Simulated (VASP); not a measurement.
Here is a VASP 6.6.1 calculation.

Contents of INCAR:

```
ALGO = Normal
EDIFF = 1E-6
ENCUT = 500
GGA = PS
GGA_COMPAT = False
ISIF = 2
ISMEAR = 0
LASPH = True
LCHARG = False
LREAL = False
LWAVE = False
NBANDS = 8
NELM = 120
PREC = Accurate
SIGMA = 0.1
```

The input KPOINTS:

```
k-points
0
Gamma
  28 28 28
```

The input POSCAR:

```
Al
1.0
    0.0000000000      2.0075591387      2.0075591387
    2.0075591387      0.0000000000      2.0075591387
    2.0075591387      2.0075591387      0.0000000000
Al
1
Direct
    0.0000000000      0.0000000000      0.0000000000
```

Potentials or basis: VASP PAW PBE potentials, release 64 (Al).

Command:

```console
$ cat potpaw_PBE.64/Al/POTCAR > POTCAR
$ mpirun -np 1 vasp_std > vasp.out
```

Q: Predict the band gap on the k mesh.

A: Zero (an odd number of electrons rules out a gap without spin polarisation).

Q: Estimate the pressure.

A: 0.0 GPa.

Caveat: the PAW data sets were made with another functional, which shifts forces and pressure a little.

Timing: the PBEsol single point behind this took 50 s (wall time) on one MPI rank of Intel Xeon (Emerald Rapids). The host was shared with other jobs.
